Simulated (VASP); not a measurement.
# SrO (Fm-3m) in VASP: notebook

SrO is run at these levels: TB-mBJ; tasks: band structure.

All numbers are computed with VASP 6.6.1; they aren't measurements. Logs are shortened: lines on timing, memory, paths and dates and some standing lists are left out, and cuts for length are marked.

### 1 The cell of the first run

Symmetry: Fm-3m, No. 225, cubic system. Conventional cell: a = 5.133 Å, b = 5.133 Å, c = 5.133 Å, α = 90.00°, β = 90.00°, γ = 90.00°. Within 3.4 Å of Sr (site symmetry m-3m) lie 6 O at 2.57 Å. O (site symmetry m-3m) has 6 Sr at 2.57 Å within 3.4 Å.

### 2 Band structure, TB-mBJ

Input file POSCAR:

```
SrO
1.0
    0.0000000000      2.5663000000      2.5663000000
    2.5663000000      0.0000000000      2.5663000000
    2.5663000000      2.5663000000      0.0000000000
Sr O
1 1
Direct
    0.5000000000      0.5000000000      0.5000000000
    0.0000000000      0.0000000000      0.0000000000
```

Input file INCAR.step1:

```
  ISMEAR = 0
  SIGMA = 0.03
  LWAVE = T
  LCHARG = F
  NBANDS = 20
  PREC = Accurate
  LASPH = T
  LREAL = F
  ALGO = Normal
  EDIFF = 1E-6
  NELM = 120
  GGA_COMPAT = F
  ENCUT = 460
  EFERMI = MIDGAP
  GGA = PE
```

Input file INCAR.step2:

```
  METAGGA = MBJ
  ISMEAR = 0
  SIGMA = 0.03
  LWAVE = F
  LCHARG = F
  NBANDS = 20
  PREC = Accurate
  LASPH = T
  LREAL = F
  ALGO = Normal
  EDIFF = 1E-6
  NELM = 120
  GGA_COMPAT = F
  ENCUT = 460
  EFERMI = MIDGAP
  LMIXTAU = T
  ISTART = 1
```

Input file KPOINTS:

```
Automatic mesh
0
Gamma
  6 6 6
  0 0 0
```

Input file KPOINTS_OPT:

```
path GXWKGLUWLK,UX
12
line-mode
reciprocal
 0.0000000000  0.0000000000  0.0000000000  G
 0.5000000000  0.0000000000  0.5000000000  X

 0.5000000000  0.0000000000  0.5000000000  X
 0.5000000000  0.2500000000  0.7500000000  W

 0.5000000000  0.2500000000  0.7500000000  W
 0.3750000000  0.3750000000  0.7500000000  K

 0.3750000000  0.3750000000  0.7500000000  K
 0.0000000000  0.0000000000  0.0000000000  G

 0.0000000000  0.0000000000  0.0000000000  G
 0.5000000000  0.5000000000  0.5000000000  L

 0.5000000000  0.5000000000  0.5000000000  L
 0.6250000000  0.2500000000  0.6250000000  U

 0.6250000000  0.2500000000  0.6250000000  U
 0.5000000000  0.2500000000  0.7500000000  W

 0.5000000000  0.2500000000  0.7500000000  W
 0.5000000000  0.5000000000  0.5000000000  L

 0.5000000000  0.5000000000  0.5000000000  L
 0.3750000000  0.3750000000  0.7500000000  K

 0.6250000000  0.2500000000  0.6250000000  U
 0.5000000000  0.0000000000  0.5000000000  X
```

Potentials or basis: VASP PAW PBE potentials, release 64 (Sr_sv, O).

Launch:

```sh
cat potpaw_PBE.64/Sr_sv/POTCAR potpaw_PBE.64/O/POTCAR > POTCAR
cp INCAR.step1 INCAR
mpirun -np 1 vasp_std > vasp.out
cp INCAR.step2 INCAR
mpirun -np 1 vasp_std > vasp.out
```

OUTCAR:

```text
METAGGA = MBJ
   ISMEAR = 0
   PREC = Accurate
   LASPH = T
   LREAL = F
   EDIFF = 1E-6
   NELM = 120
   ENCUT = 460
   EFERMI = MIDGAP
   ISTART = 1

 Found     16 irreducible k-points:

 Following reciprocal coordinates:
            Coordinates               Weight
  0.000000  0.000000  0.000000      1.000000
  0.166667  0.000000  0.000000      8.000000
  0.333333  0.000000  0.000000      8.000000
  0.500000  0.000000  0.000000      4.000000
  0.166667  0.166667  0.000000      6.000000
  0.333333  0.166667  0.000000     24.000000
   k-points           NKPTS =     16   k-points in BZ     NKDIM =     16   number of bands    NBANDS=     20
   number of dos      NEDOS =    301   number of ions     NIONS =      2
   total plane-waves  NPLWV =  21952
   dimension x,y,z NGX =    28 NGY =   28 NGZ =   28
   dimension x,y,z NGXF=    56 NGYF=   56 NGZF=   56
   ions per type =               1   1
   NGX,Y,Z   is equivalent  to a cutoff of  12.83, 12.83, 12.83 a.u.
   NGXF,Y,Z  is equivalent  to a cutoff of  25.65, 25.65, 25.65 a.u.
 SYSTEM =  unknown system
   PREC   = accura    normal or accurate (medium, high low for compatibility)
   ISTART =      1    job   : 0-new  1-cont  2-samecut
   ICHARG =      0    charge: 1-file 2-atom 10-const
   ISPIN  =      1    spin polarized calculation?
   LNONCOLLINEAR =      F non collinear calculations
   LSORBIT =      F    spin-orbit coupling
   LASPH  =      T    aspherical Exc in radial PAW
   ENCUT  =  460.0 eV  33.81 Ry    5.81 a.u.   6.35  6.35  6.35*2*pi/ulx,y,z
   NELM   =    120;   NELMIN=  2; NELMDL=  0     # of ELM steps
   EDIFF  = 0.1E-05   stopping-criterion for ELM
   LREAL  =      F    real-space projection
   EDIFFG = 0.1E-04   stopping-criterion for IOM
   NSW    =      0    number of steps for IOM
   IBRION =     -1    ionic relax: 0-MD 1-quasi-New 2-CG
   NFREE  =      0    steps in history (QN), initial steepest desc. (CG)
   ISIF   =      2    stress and relaxation
   ISYM   =      2    0-nonsym 1-usesym 2-fastsym
   POTIM  = 0.5000    time-step for ionic-motion
   TEBEG  =    0.0;   TEEND  =   0.0 temperature during run

   SCALEE = 1.0000    scale energy and forces
   PSTRESS=    0.0 pullay stress
   NELECT =      16.0000    total number of electrons
   NUPDOWN=      -1.0000    fix difference up-down
   EMIN   =  10.00;   EMAX   =-10.00  energy-range for DOS
   EFERMI =   0.00;   METHOD = MIDGAP
   ISMEAR =     0;   SIGMA  =   0.03  broadening in eV -4-tet -1-fermi 0-gaus
   EFERMI_NEDOS =   21; number of points for ismear=-14 and -15
   IALGO  =     38    algorithm
   IMIX   =      4    mixing-type and parameters
     AMIX     =   0.40;   BMIX     =  1.00
     AMIX_MAG =   1.60;   BMIX_MAG =  1.00
  volume/ion in A,a.u.               =      16.90       114.06
  Fermi-wavevector in a.u.,A,eV,Ry     =   1.275843  2.410995 22.147245  1.627777
  Thomas-Fermi vector in A             =   2.408533
   LORBIT       =      0    0 simple, 1 ext, 2 COOP (PROOUT), +10 PAW based schemes
   METAGGA = MBJ    functional components
   LHFCALC =     F    Hartree Fock is set to
   AEXX    =    0.0000 exact exchange contribution

     CMBJ =    1.0000
   IVDW    =     0    specifies the selected vdW correction
   LEPSILON=     F    determine dielectric tensor
   LRPA    =     F    only Hartree local field effects (RPA)

   CSHIFT  =0.1000    complex shift for real part using Kramers Kronig

   OMEGAMAX=  -1.0    maximum frequency
 non-spin polarized calculation
 Gauss-broadening in eV      SIGMA  =   0.03
  energy-cutoff  :      460.00
  volume of cell :       33.80
 maximum number of plane-waves:       769
 NGX is ok and might be reduce to    28

 number of electron      15.9999996 magnetization

 Free energy of the ion-electron system (eV)
  ---------------------------------------------------
  ext. energy  EPLUGINS =         0.00000000
  ---------------------------------------------------
  free energy    TOTEN  =       163.17239197 eV

  energy without entropy =      163.17239197  energy(sigma->0) =      163.17239197

 E-fermi :   4.8439     XC(G=0):  -8.4013

 val. band max:        2.3885019657   @ k =   0.0000   0.0000   0.0000
 cond. band min:       7.2993766525   @ k =   0.5000   0.5000   0.0000
 fundamental gap:      4.9108746869
 Fermi energy:         4.8439393091

 k-point     1 :       0.0000    0.0000    0.0000
  band No.  band energies     occupation
      1     -30.6112      2.00000
      2     -13.8931      2.00000
      3     -12.2006      2.00000
      4     -12.2006      2.00000
      5     -12.2006      2.00000
      6       2.3885      2.00000
[... 12 lines left out ...]
     19      28.1595      0.00000
     20      28.1595      0.00000

 k-point     2 :       0.1667    0.0000    0.0000
  band No.  band energies     occupation
      1     -30.5824      2.00000
      2     -14.2469      2.00000
      3     -12.2154      2.00000
      4     -12.2154      2.00000
      5     -11.9157      2.00000
      6       1.8739      2.00000
[... 12 lines left out ...]
     19      27.4763      0.00000
     20      28.4388      0.00000

 k-point     3 :       0.3333    0.0000    0.0000
  band No.  band energies     occupation
      1     -30.5241      2.00000
      2     -14.7747      2.00000
      3     -12.2448      2.00000
      4     -12.2448      2.00000
      5     -11.5253      2.00000
      6       1.0524      2.00000
[... 12 lines left out ...]
     19      25.7435      0.00000
     20      28.0602      0.00000

 k-point     4 :       0.5000    0.0000    0.0000
  band No.  band energies     occupation
      1     -30.4946      2.00000
      2     -14.9944      2.00000
      3     -12.2590      2.00000
      4     -12.2590      2.00000
      5     -11.3733      2.00000
      6       0.7018      2.00000
[... 12 lines left out ...]
     19      27.7006      0.00000
     20      27.7006      0.00000

 k-point     5 :       0.1667    0.1667    0.0000
  band No.  band energies     occupation
      1     -30.5732      2.00000
      2     -14.2465      2.00000
      3     -12.2743      2.00000
      4     -12.2743      2.00000
      5     -11.8843      2.00000
      6       1.5017      2.00000
[... 12 lines left out ...]
     19      27.2129      0.00000
     20      28.1132      0.00000

 k-point     6 :       0.3333    0.1667    0.0000
  band No.  band energies     occupation
      1     -30.5254      2.00000
      2     -14.5485      2.00000
      3     -12.3256      2.00000
      4     -12.3177      2.00000
      5     -11.7590      2.00000
      6       1.1856      2.00000
[... 12 lines left out ...]
     19      26.0838      0.00000
     20      27.3536      0.00000

 [... further k-points ...]

------------------------ aborting loop because EDIFF is reached ----------------------------------------

  FORCE on cell =-STRESS in cart. coord.  units (eV):
  Direction    XX          YY          ZZ          XY          YZ          ZX
  --------------------------------------------------------------------------------------
  -------------------------------------------------------------------------------------
  Total      -12.7964237    -12.7964237    -12.7964237     -0.0000000      0.0000000      0.0000000
  in kB     -606.5225158   -606.5225158   -606.5225158     -0.0000000      0.0000000      0.0000000
  external PRESSURE =    -606.5225158 kB  Pullay stress =       0.0000000 kB

 VOLUME and BASIS-vectors are now :
 -----------------------------------------------------------------------------
  energy-cutoff  :      460.00
  volume of cell :       33.80
      direct lattice vectors                 reciprocal lattice vectors
     0.000000000  2.566300000  2.566300000    -0.194833028  0.194833028  0.194833028
     2.566300000  0.000000000  2.566300000     0.194833028 -0.194833028  0.194833028
     2.566300000  2.566300000  0.000000000     0.194833028  0.194833028 -0.194833028

 POSITION                                       TOTAL-FORCE (eV/Angst)
 -----------------------------------------------------------------------------------
      2.56630      2.56630      2.56630         0.000000      0.000000      0.000000
      0.00000      0.00000      0.00000         0.000000      0.000000     -0.000000
 -----------------------------------------------------------------------------------
    total drift:                                0.000000      0.000000      0.000000

  FREE ENERGIE OF THE ION-ELECTRON SYSTEM (eV)
  ---------------------------------------------------
  free  energy   TOTEN  =       163.1723919725 eV

  energy  without entropy=      163.1723919725  energy(sigma->0) =      163.17239197

    CMBJ =    1.3965
```

Run time: 2.3 min. Hardware: 1 thread of Intel Xeon Platinum 8375C at 2.90GHz (Ice Lake), shared host; peak memory 0.18 GiB.

What came out:

| Property | Result |
| --- | --- |
| Band gap on the k mesh | 4.91 eV (least direct gap 4.98 eV) |
| Band gap along the path | 4.91 eV (least direct gap 4.98 eV) |

Levels at the corners of the path, in eV from the valence-band top:
```csv
point,band 4,band 5,band 6,band 7,band 8,band 9,band 10,band 11,band 12,band 13
Γ,-14.59,-14.59,0.00,0.00,0.00,6.10,7.28,7.28,7.28,8.82
X,-14.88,-14.88,-0.32,-0.07,-0.07,4.91,8.58,10.27,11.34,11.34
X,-14.88,-14.88,-0.32,-0.07,-0.07,4.91,8.58,10.27,11.34,11.34
W,-15.11,-14.24,-1.00,-0.31,-0.31,7.43,7.43,9.15,11.35,11.50
W,-15.11,-14.24,-1.00,-0.31,-0.31,7.43,7.43,9.15,11.35,11.50
K,-14.80,-14.40,-0.76,-0.53,-0.34,6.27,9.28,9.34,10.65,11.18
K,-14.80,-14.40,-0.76,-0.53,-0.34,6.27,9.28,9.34,10.65,11.18
Γ,-14.59,-14.59,0.00,0.00,0.00,6.10,7.28,7.28,7.28,8.82
Γ,-14.59,-14.59,0.00,0.00,0.00,6.10,7.28,7.28,7.28,8.82
L,-14.65,-13.76,-1.69,-1.04,-1.04,7.86,9.59,9.59,10.79,12.07
L,-14.65,-13.76,-1.69,-1.04,-1.04,7.86,9.59,9.59,10.79,12.07
U,-14.80,-14.40,-0.76,-0.53,-0.34,6.27,9.28,9.34,10.65,11.18
U,-14.80,-14.40,-0.76,-0.53,-0.34,6.27,9.28,9.34,10.65,11.18
W,-15.11,-14.24,-1.00,-0.31,-0.31,7.43,7.43,9.15,11.35,11.50
W,-15.11,-14.24,-1.00,-0.31,-0.31,7.43,7.43,9.15,11.35,11.50
L,-14.65,-13.76,-1.69,-1.04,-1.04,7.86,9.59,9.59,10.79,12.07
L,-14.65,-13.76,-1.69,-1.04,-1.04,7.86,9.59,9.59,10.79,12.07
K,-14.80,-14.40,-0.76,-0.53,-0.34,6.27,9.28,9.34,10.65,11.18
U,-14.80,-14.40,-0.76,-0.53,-0.34,6.27,9.28,9.34,10.65,11.18
X,-14.88,-14.88,-0.32,-0.07,-0.07,4.91,8.58,10.27,11.34,11.34
```

Caveat: the cutoff is under 1.25 times the usual one of these potentials, so pressure, stress and relaxed cells hold a basis-set (Pulay) error.

[end of part 1 of 2]
